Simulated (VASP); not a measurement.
# Li: relaxation of cell and atoms with r2SCAN

The system is Li.

```xyz
1
Lattice="2.7730 0.0000 0.0000 0.0000 2.7730 0.0000 0.0000 0.0000 2.7730" Properties=species:S:1:pos:R:3 pbc="T T T"
Li    0.0000    0.0000    0.0000
```

This isn't the form of Li at room conditions, which is bcc.

| Item | Value |
| --- | --- |
| Program | VASP 6.6.1 |
| Task | relaxation of cell and atoms |
| Functional | r2SCAN |
| Potentials or basis | VASP PAW PBE potentials, release 64 (Li_sv) |
| Cutoff | 600 eV |
| k mesh | 20 × 20 × 20 |
| Occupations | gaussian, width 0.1 eV |
| Spin | no spin polarisation |
| Dipole correction | no |
| Further INCAR settings | ALGO = Normal; EDIFF = 1e-06; IBRION = 2; EDIFFG = -0.01; NSW = 100; ISIF = 3 |

| Quantity | Value |
| --- | --- |
| Relaxed volume | 20.28 Å³/atom |
| Relaxed cell | a = 2.727 Å, b = 2.727 Å, c = 2.727 Å, α = 90.00°, β = 90.00°, γ = 90.00° |
| Space group after relaxing (to 0.1 Å) | Pm-3m (No. 221) |
| Energy gained by relaxing | 0.4 meV/atom |
| Ionic steps | 5 |
| Pressure after relaxing | 0.0 GPa |
| Band gap on the k mesh | zero (an odd number of electrons rules out a gap without spin polarisation) |

The path:
```
step  energy change (eV)  largest force (eV/Å)  pressure (GPa)  volume (Å³)
   1              0.0000                0.0000           -0.35        21.32
   2             -0.0003                0.0000           -0.37        21.18
   3             -0.0009                0.0000           -0.22        20.76
   4              0.0003                0.0000            0.17        19.94
   5             -0.0004                0.0000            0.03        20.28
```

Final structure:
```yaml
crystal:
  lattice:
    - [2.72688, 0.00000, 0.00000]
    - [0.00000, 2.72688, 0.00000]
    - [0.00000, 0.00000, 2.72688]
  atoms:
    - { symbol: Li, position: [0.00000, 0.00000, 0.00000] }
```

Levels at points of the mesh, in eV from the Fermi level:
```csv
k point,band 1,band 2,band 3,band 4
"(0.00, 0.00, 0.00)",-48.32,-3.76,13.26,13.26
"(0.50, 0.00, 0.00)",-48.30,-0.74,2.26,16.65
"(0.50, 0.50, 0.00)",-48.28,3.53,3.53,6.00
"(0.50, 0.50, 0.50)",-48.26,7.47,7.47,7.47
```

Run time: 7.3 min on 1 thread of Intel(R) Xeon(R) Platinum 8375C CPU @ 2.90GHz (Ice Lake), on a shared host, peak memory 0.16 GiB.

Caveat: the cutoff is under 1.25 times the usual one of these potentials, so pressure, stress and relaxed cells hold a basis-set (Pulay) error; the PAW data sets were made with another functional, which shifts forces and pressure a little.
